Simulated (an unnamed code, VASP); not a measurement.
# Two plane-wave programs on CaCdC2N2

```
CELL_PARAMETERS angstrom
4.01970 0.00000 0.00000
1.78941 4.37011 0.00000
0.44915 2.21836 8.51433
ATOMIC_POSITIONS crystal
Ca 0.50000 0.00000 0.50000
Cd 0.00000 0.00000 0.00000
C 0.18593 0.62814 0.18593
C 0.81407 0.37186 0.81407
N 0.29465 0.41070 0.29465
N 0.70535 0.58930 0.70535
```

Alike in both runs: task single point; functional PBE; k mesh 6 × 4 × 2; occupations gaussian, width 0.1 eV; no spin polarisation.

|  | VASP | unnamed code |
| --- | --- | --- |
| version | VASP 6.6.1 | unnamed code |
| potentials or method | VASP PAW PBE potentials, release 64 (Ca_sv, Cd_sv_GW, C_h, N_h) | scalar-relativistic, plane waves, PAW |
| plane-wave cutoff (eV) | 1330 | 420 |
| valence electrons in the cell | 48 | 48 |

|  | VASP | unnamed code | unnamed code less VASP |
| --- | --- | --- | --- |
| gap on the k mesh at the Fermi level (eV) | none | none | - |
| pressure (GPa) | 3.1 | 3.1 | -0.04 |
| traceless stress, the component that is largest in VASP (GPa) | -5.60 | -5.47 | +0.130 |
| rms of the force components (eV/Å) | 0.371 | 0.371 | -0.0005 |

Atom by atom the forces differ by 0.013 eV/Å (rms over components). A gap of «none» marks a metal or a gap that the smearing closes.

The k mesh is coarse, so the values compare programs but aren't converged.

Cost of the runs:

- unnamed code: 2.7 s of wall time on 1 thread of an AMD EPYC 9R45 (Zen 5), started by `dft run input.yaml --threads 1 --pin off --max-ram 2560MiB --backend cpu --events-out ev --progress --plain --runs-dir out`.

Each run was timed once on a shared host, so it is rough. A time includes anything else that the run computed. The unnamed code was a development build. These times show the scale of the cost.
